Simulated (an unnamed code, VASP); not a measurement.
GaN in VASP and in the unnamed code

INCAR

```
  PREC = Accurate
  ENCUT = 520
  EDIFF = 1E-6
  ISMEAR = 0
  SIGMA = 0.05
  LREAL = False
  LASPH = True
  NELM = 80
  ALGO = Normal
  ISIF = 2
  LWAVE = False
  LCHARG = False
  GGA = CA
  NBANDS = 46
```

Contents of KPOINTS:

```
regular mesh
0
Gamma
  6 6 6
```

Contents of POSCAR:

```
GaN
1.0
    4.5070012150      0.0000000000      0.0000000000
    0.0000000000     -4.5070012150      0.0000000000
    0.0000000000      0.0000000000     -4.5070012150
Ga N
4 4
Direct
    0.0000000000      0.5000000000      0.4068116515
    0.5000000000      0.0000000000      0.5000000000
    0.5000000000      0.5000000000      0.0000000000
    0.0000000000      0.0000000000      0.0000000000
    0.7500000000      0.7500000000      0.7500000000
    0.2500000000      0.2500000000      0.7500000000
    0.2500000000      0.7500000000      0.2500000000
    0.7500000000      0.2500000000      0.2500000000
```

Input for the unnamed code:

```yaml
crystal:
  lattice:
    - [4.507001215, 0.0, 0.0]
    - [0.0, -4.507001215, 0.0]
    - [0.0, 0.0, -4.507001215]
  atoms:
    - { symbol: Ga, position: [0.0, 0.5, 0.4068116515] }
    - { symbol: Ga, position: [0.5, 0.0, 0.5] }
    - { symbol: Ga, position: [0.5, 0.5, 0.0] }
    - { symbol: Ga, position: [0.0, 0.0, 0.0] }
    - { symbol: "N", position: [0.75, 0.75, 0.75] }
    - { symbol: "N", position: [0.25, 0.25, 0.75] }
    - { symbol: "N", position: [0.25, 0.75, 0.25] }
    - { symbol: "N", position: [0.75, 0.25, 0.25] }
basis:
  ecutwfc: 420
kpoints:
  mp_grid: { grid: [6, 6, 6] }
hamiltonian:
  xc: lda
scf:
  occupations: { method: gaussian, width: 0.05 }
output:
  forces: true
  stress: true
  eigenvalues: true
```

Alike in both runs: task single point; functional LDA; k mesh 6 × 6 × 6; occupations gaussian, width 0.05 eV; no spin polarisation.

|  | VASP | unnamed code |
| --- | --- | --- |
| version | VASP 6.6.1 | unnamed code |
| potentials or method | VASP PAW LDA potentials, release 64 (Ga_d, N), cutoff 520 eV | scalar-relativistic, plane waves, PAW |
| valence electrons in the cell | 72 | 72 |

```csv
,VASP,unnamed code,unnamed code less VASP
gap on the k mesh at the Fermi level (eV),1.21,1.21,-0.002
least direct gap on the mesh (eV),1.21,1.21,-0.002
pressure (GPa),-0.5,-1.5,-1.06
"traceless stress, the component that is largest in VASP (GPa)",-6.47,-6.20,+0.273
rms of the force components (eV/Å),1.658,1.629,-0.0290
```

LDA's correlation is that of Perdew and Zunger in VASP and of Perdew and Wang (1992) in the unnamed code. Atom by atom the forces differ by 0.031 eV/Å (rms over components).

How long it took:

- unnamed code: 3 s of wall time on 2 threads of an AMD EPYC 9R45 (Zen 5), started by `dft run input.yaml --threads 2 --pin off --max-ram 5120MiB --backend cpu --events-out ev --progress --plain --runs-dir out`.

Each run was timed once on a shared host, so it is rough. A time includes anything else that the run computed. The unnamed code was a development build.
